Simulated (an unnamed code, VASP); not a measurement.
**TlSi2: VASP beside the unnamed code**

```
Tl Si
1.0
     1.91125    1.10346    5.81353
    -1.91125    1.10346    5.81353
     0.00000   -2.20692    5.81353
Tl Si
1 2
Direct
  0.78869 0.78869 0.78869
  0.97868 0.97868 0.97868
  0.26658 0.26658 0.26658
```

Alike in both runs: functional PBE; k mesh 12 × 12 × 12; occupations gaussian, width 0.1 eV; no spin polarisation.

The unnamed code relaxed the structure, and its values are those at the end. VASP's run is a single point on that final structure, the one shown.

|  | VASP | unnamed code |
| --- | --- | --- |
| version | VASP 6.6.1 | unnamed code |
| potentials or method | VASP PAW PBE potentials, release 64 (Tl_d, Si) | scalar-relativistic, plane waves, PAW |
| plane-wave cutoff (eV) | 520 | 420 |
| valence electrons in the cell | 21 | 21 |

|  | VASP | unnamed code | unnamed code less VASP |
| --- | --- | --- | --- |
| gap on the k mesh at the Fermi level (eV) | none | none | - |
| pressure (GPa) | -0.1 | 0.0 | +0.05 |
| rms of the force components (eV/Å) | 0.006 | 0.000 | -0.0057 |

A gap of «none» marks a metal or a gap that the smearing closes. The functional is the same, so the differences come from potentials, cutoffs and numerics.

Spin-orbit coupling is off throughout.

Run times:

|  | VASP | unnamed code |
| --- | --- | --- |
| wall time | not given | 131 s |
| run on | 1 core | 1 thread |
| processor | virtual AMD Turin | Arm Neoverse V1 |
| launch command | `mpirun -np 1 vasp_std > vasp.out` | `dft run input.yaml --threads 1 --pin off --max-ram 2560MiB --backend cpu --events-out ev --progress --plain --runs-dir out` |

Each run was timed once on a shared host, so it is rough. The unnamed code's time covers its whole relaxation, of 5 steps. The unnamed code was a development build.
